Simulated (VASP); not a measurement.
# RbCd (Pm-3m) in VASP: a series of runs, part 2 of 2

VASP 6.6.1. The steps go on from the part before.

## (3) Relaxation of cell and atoms, PBE

The input, INCAR:

```
SYSTEM = RbCd
PREC = Accurate
ENCUT = 600
EDIFF = 1E-6
ISMEAR = 0
SIGMA = 0.1
LREAL = .FALSE.
LASPH = .TRUE.
NELM = 100
ALGO = Fast
ISIF = 3
LWAVE = .FALSE.
LCHARG = .FALSE.
GGA = PE
IBRION = 2
NSW = 100
EDIFFG = -0.01
```

The input, KPOINTS:

```
Automatic mesh
0
G
  12 12 12
  0 0 0
```

The input, POSCAR:

```
RbCd
1.0
    4.4516125341      0.0000000000      0.0000000000
    0.0000000000      4.4516125341      0.0000000000
    0.0000000000      0.0000000000      4.4516125341
Rb Cd
1 1
Direct
    0.5000000000      0.5000000000      0.5000000000
    0.0000000000      0.0000000000      0.0000000000
```

Potentials or basis: VASP PAW PBE potentials, release 64 (Rb_sv, Cd).

Command:

```console
cat potpaw_PBE.64/Rb_sv/POTCAR potpaw_PBE.64/Cd/POTCAR > POTCAR
mpirun -np 1 vasp_std > vasp.out
```

OUTCAR:

```text
SYSTEM = RbCd
   PREC = Accurate
   ENCUT = 600
   EDIFF = 1E-6
   ISMEAR = 0
   LREAL = .FALSE.
   LASPH = .TRUE.
   NELM = 100
   ISIF = 3
   GGA = PE
   IBRION = 2
   NSW = 100
   EDIFFG = -0.01

 ion  position               nearest neighbor table
   1  0.500  0.500  0.500-   2 3.86   2 3.86   2 3.86   2 3.86   2 3.86   2 3.86   2 3.86   2 3.86

   2  0.000  0.000  0.000-   1 3.86   1 3.86   1 3.86   1 3.86   1 3.86   1 3.86   1 3.86   1 3.86

  LATTYP: Found a simple cubic cell.
 ALAT       =     4.4516125341

  Lattice vectors:

 A1 = (   4.4516125341,   0.0000000000,   0.0000000000)
 A2 = (   0.0000000000,   4.4516125341,   0.0000000000)
 A3 = (   0.0000000000,   0.0000000000,   4.4516125341)

Analysis of symmetry for initial positions (statically):
=====================================================================
 Subroutine PRICEL returns:
 Original cell was already a primitive cell.

 Routine SETGRP: Setting up the symmetry group for a
 simple cubic supercell.

 Subroutine GETGRP returns: Found 48 space group operations
 (whereof 48 operations were pure point group operations)
 out of a pool of 48 trial point group operations.

The static configuration has the point symmetry O_h .

Analysis of symmetry for dynamics (positions and initial velocities):
=====================================================================
 Subroutine PRICEL returns:
[... 235 lines left out ...]
  ---------------------------------------------------
  ext. energy  EPLUGINS =         0.00000000
  ---------------------------------------------------
  free energy    TOTEN  =        -1.62663066 eV

  energy without entropy =       -1.61803119  energy(sigma->0) =       -1.62233092

 E-fermi :   0.8094     XC(G=0):  -7.3509

 val. band max:        0.7824260355   @ k =   0.3333   0.2500   0.0833
 cond. band min:       0.8376964656   @ k =   0.5000   0.3333   0.3333
 fundamental gap:      0.0552704301
 Fermi energy:         0.8093663368

 k-point     1 :       0.0000    0.0000    0.0000
  band No.  band energies     occupation
      1     -27.4654      2.00000
      2     -11.5203      2.00000
      3     -11.5203      2.00000
      4     -11.5203      2.00000
      5      -8.1303      2.00000
      6      -8.1303      2.00000
      7      -8.0840      2.00000
      8      -8.0840      2.00000
      9      -8.0840      2.00000
     10      -3.8622      2.00000
     11       3.3384      0.00000
     12       3.3384      0.00000
     13       3.9107      0.00000
     14       3.9107      0.00000
[... 377 lines left out ...]
      1     -27.4557      2.00000
      2     -11.6531      2.00000
      3     -11.6205      2.00000
      4     -11.4966      2.00000
      5      -8.1155      2.00000
      6      -8.1048      2.00000
      7      -8.0985      2.00000
      8      -8.0952      2.00000
      9      -8.0556      2.00000
     10      -2.3872      2.00000
     11       0.6139      1.99430
     12       1.4631      0.00000
     13       3.5810      0.00000
     14       4.2934      0.00000

 [... further k-points ...]

------------------------ aborting loop because EDIFF is reached ----------------------------------------

  FORCE on cell =-STRESS in cart. coord.  units (eV):
  Direction    XX          YY          ZZ          XY          YZ          ZX
  --------------------------------------------------------------------------------------
  -------------------------------------------------------------------------------------
  Total        0.0184054      0.0184054      0.0184054     -0.0000000     -0.0000000      0.0000000
  in kB        0.3138566      0.3138566      0.3138566     -0.0000000     -0.0000000      0.0000000
  external PRESSURE =       0.3138566 kB  Pullay stress =       0.0000000 kB
[... 17 lines left out ...]
  FREE ENERGIE OF THE ION-ELECTRON SYSTEM (eV)
  ---------------------------------------------------
  free  energy   TOTEN  =        -1.6266306561 eV

  energy  without entropy=       -1.6180311917  energy(sigma->0) =       -1.62233092

 reached required accuracy - stopping structural energy minimisation
```

CONTCAR:

```text
RbCd
   1.00000000000000
     4.5461270102582700    0.0000000000000000    0.0000000000000000
    -0.0000000000000000    4.5461270102582700    0.0000000000000000
     0.0000000000000000    0.0000000000000000    4.5461270102582700
  Rb              Cd
     1     1
Direct
     0.5000000000000000    0.5000000000000000    0.5000000000000000
     0.0000000000000000    0.0000000000000000    0.0000000000000000

  0.00000000E+00  0.00000000E+00  0.00000000E+00
  0.00000000E+00  0.00000000E+00  0.00000000E+00
```

Wall time 4.1 min (1 thread of Intel Xeon Platinum 8375C at 2.90GHz (Ice Lake), shared host); peak memory 0.31 GiB.

Results:

* Free energy: -1.6266 eV
* Relaxed volume: 46.98 Å³/atom
* Relaxed cell: a = 4.546 Å, b = 4.546 Å, c = 4.546 Å, α = 90.00°, β = 90.00°, γ = 90.00°
* Space group after relaxing (to 0.1 Å): Pm-3m (No. 221)
* Energy gained by relaxing: 5.2 meV/atom
* Ionic steps: 3
* Pressure after relaxing: 0.0 GPa
* Band gap on the k mesh: zero (an odd number of electrons rules out a gap without spin polarisation)

The path:
```
step  energy change (eV)  largest force (eV/Å)  pressure (GPa)  volume (Å³)
   1              0.0000                0.0000            0.57        88.22
   2             -0.0058                0.0000            0.36        90.24
   3             -0.0103                0.0000            0.03        93.96
```

Final structure:
```yaml
crystal:
  lattice:
    - [4.54613, 0.00000, 0.00000]
    - [0.00000, 4.54613, 0.00000]
    - [0.00000, 0.00000, 4.54613]
  atoms:
    - { symbol: Rb, position: [0.50000, 0.50000, 0.50000] }
    - { symbol: Cd, position: [0.00000, 0.00000, 0.00000] }
```

## (4) Relaxation of cell and atoms, PBE

The input, INCAR:

```
SYSTEM = RbCd
  PREC = Accurate
  ENCUT = 600
  EDIFF = 1E-7
  ISMEAR = 0
  SIGMA = 0.1
  LREAL = .FALSE.
  LASPH = .TRUE.
  NELM = 60
  ALGO = Fast
  ISIF = 3
  LWAVE = .FALSE.
  LCHARG = .FALSE.
  GGA = PE
  IBRION = 2
  NSW = 100
  EDIFFG = -0.01
```

The input, KPOINTS:

```
regular mesh
0
G
  12 12 12
  0 0 0
```

The input, POSCAR:

```
RbCd
1.0
    4.5496686870      0.0000000000      0.0000000000
    0.0000000000      4.5496686870      0.0000000000
    0.0000000000      0.0000000000      4.5496686870
Rb Cd
1 1
Direct
    0.5000000000      0.5000000000      0.5000000000
    0.0000000000      0.0000000000      0.0000000000
```

Command:

```console
cat potpaw_PBE.64/Rb_sv/POTCAR potpaw_PBE.64/Cd/POTCAR > POTCAR
mpirun -np 1 vasp_std > vasp.out
```

Run time: 1.8 min. Hardware: 1 thread of Intel Xeon Platinum 8375C at 2.90GHz (Ice Lake), shared host; peak memory 0.31 GiB.

The run converged. Its results:

- Free energy: -1.6276 eV
- Pressure after relaxing: 0.0 GPa
- Band gap on the k mesh: zero (an odd number of electrons rules out a gap without spin polarisation)

Final structure:
```
CELL_PARAMETERS angstrom
4.54967 0.00000 0.00000
0.00000 4.54967 0.00000
0.00000 0.00000 4.54967
ATOMIC_POSITIONS crystal
Rb 0.50000 0.50000 0.50000
Cd 0.00000 0.00000 0.00000
```

Levels at points of the mesh, in eV from the Fermi level:
```
           k point  band 8  band 9  band 10  band 11  band 12  band 13
(0.00, 0.00, 0.00)   -8.89   -8.89    -4.67     2.53     2.53     3.10
(0.50, 0.00, 0.00)   -8.89   -8.88    -3.41    -1.31     2.68     2.68
(0.50, 0.50, 0.00)   -8.91   -8.85    -3.00     0.28     0.28     1.89
(0.50, 0.50, 0.50)   -8.85   -8.85    -1.94     0.09     0.09     0.09
```

Caveat: the relaxation stopped at its first step, so nothing moved.

## (5) Summary

```csv
task,cell,k mesh,cutoff (eV),smearing,gap on the mesh (eV),pressure (GPa)
single point,"a = 4.550, b = 4.550, c = 9.099 Å, 4 atoms, atomic positions A",6 × 6 × 4,520,gaussian 0.2 eV,none,0.1
relaxation of cell and atoms,"relaxed from a = 4.452 Å, 2 atoms, atomic positions B",12 × 12 × 12,600,gaussian 0.1 eV,none,0.0
relaxation of cell and atoms,"relaxed from a = 4.550 Å, 2 atoms, atomic positions B",12 × 12 × 12,600,gaussian 0.1 eV,none,0.0
```

Alike in all rows: level PBE; potentials or basis VASP PAW PBE potentials, release 64 (Rb_sv, Cd); no spin polarisation.

Caveats: the relaxation stopped at its first step, so nothing moved (at least some runs).

Absolute energies hang on the potentials; compare differences alone.

The gap in the log of VASP goes by the Fermi energy; the results here count the filled bands.